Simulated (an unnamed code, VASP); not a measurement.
## SiNi2: VASP beside the unnamed code

```
Ni Si
1.0
     4.99000    0.00000    0.00000
     0.00000    3.72000    0.00000
     0.00000    0.00000    7.03000
Ni Si
8 4
Direct
  0.32500 0.75000 0.93700
  0.67500 0.25000 0.06300
  0.17500 0.25000 0.43700
  0.82500 0.75000 0.56300
  0.45800 0.75000 0.29700
  0.54200 0.25000 0.70300
  0.04200 0.25000 0.79700
  0.95800 0.75000 0.20300
  0.78600 0.75000 0.88600
  0.21400 0.25000 0.11400
  0.71400 0.25000 0.38600
  0.28600 0.75000 0.61400
```

Alike in both runs: task relaxation of cell and atoms; functional BLYP; dispersion D3(BJ); k mesh 6 × 7 × 4; occupations fermi-dirac, width 0.05 eV; collinear spin.

|  | VASP | unnamed code |
| --- | --- | --- |
| version | VASP 6.6.1 | unnamed code |
| potentials or method | VASP PAW PBE potentials, release 64 (Ni, Si) | unnamed-code PAW |
| plane-wave cutoff (eV) | 600 | 420 |
| valence electrons in the cell | 96 | 160 |

```tsv
	VASP	unnamed code	unnamed code less VASP
gap on the k mesh at the Fermi level, each at its own relaxed structure (eV)	none	none	-
net moment per atom (μB)	0.00	0.00	0.000
relaxed volume (Å³/atom)	10.72	10.69	-0.030
relaxed length of the cell vector where the two differ most in proportion (Å)	6.952	6.942	-0.0104
```

VASP's potentials were made for PBE, not for BLYP. A gap of «none» marks a metal or a gap that the smearing closes. VASP's potentials hold 96 valence electrons a cell and the unnamed code's 160, so a difference there can come from the potentials and not from the codes.

Noted on the unnamed code's run: the plane-wave basis is chosen anew once the cell has moved, so the energies of steps on either side of that aren't comparable.

Run times:

- unnamed code: 5.6 min of wall time on 4 threads of an Arm Neoverse V1, started by `dft run input.yaml --threads 4 --pin off --max-ram 11264MiB --backend cpu --events-out ev --progress --plain --runs-dir out`.

Each run was timed once on a host shared with other jobs, which can slow it. The unnamed code's time covers its whole relaxation, of 9 steps. The unnamed code was a development build. These times show the scale of the cost.
